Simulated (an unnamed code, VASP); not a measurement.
# One calculation of Ni, two programs

```
CELL_PARAMETERS angstrom
0.00000 1.76194 1.76194
-1.76194 1.76194 0.00000
-3.52387 -3.52387 3.52387
ATOMIC_POSITIONS crystal
Ni 0.00000 0.00000 0.00000
Ni 0.33333 0.33333 0.33333
Ni 0.66667 0.66667 0.66667
```

Alike in both runs: task single point; functional LDA; k mesh 14 × 14 × 5; occupations fermi-dirac, width 0.1 eV; collinear spin.

```csv
,VASP,unnamed code
version,VASP 6.6.1,unnamed code
potentials or method,"VASP PAW LDA potentials, release 64 (Ni)","PAW with the unnamed code's default frozen-core files, scalar-relativistic"
plane-wave cutoff (eV),600,420
valence electrons in the cell,30,54
```

VASP gave:

```
pressure (GPa)                                                : -17.6
traceless stress, the component that is largest in VASP (GPa) : 0.05
net moment per atom (μB)                                      : 0.56
size of the moment on the site where the two differ most (μB) : 0.57
```

Q: Estimate the unnamed code's values.

A: Pressure (GPa): -17.6; traceless stress, the component that is largest in VASP (GPa): 0.03; net moment per atom (μB): 0.59; size of the moment on the site where the two differ most (μB): 0.62.

LDA's correlation is that of Perdew and Zunger in VASP and of Perdew and Wang (1992) in the unnamed code. Site moments also hang on the region over which each program counts them. VASP's potentials hold 30 valence electrons a cell and the unnamed code's 54, so a difference there can come from the potentials and not from the codes.

Time and hardware:

|  | VASP | unnamed code |
| --- | --- | --- |
| wall time | not given | 13 s |
| run on | 1 core | 2 threads |
| processor | virtual AMD Turin | Arm Neoverse V1 |
| launch command | `mpirun -np 1 vasp_std > vasp.out` | `dft run input.yaml --threads 2 --pin off --max-ram 6144MiB --backend cpu --events-out ev --progress --plain --runs-dir out` |

Each run was timed once on a shared host, so it is rough. A time includes anything else that the run computed. The unnamed code was a development build. These times show the scale of the cost.
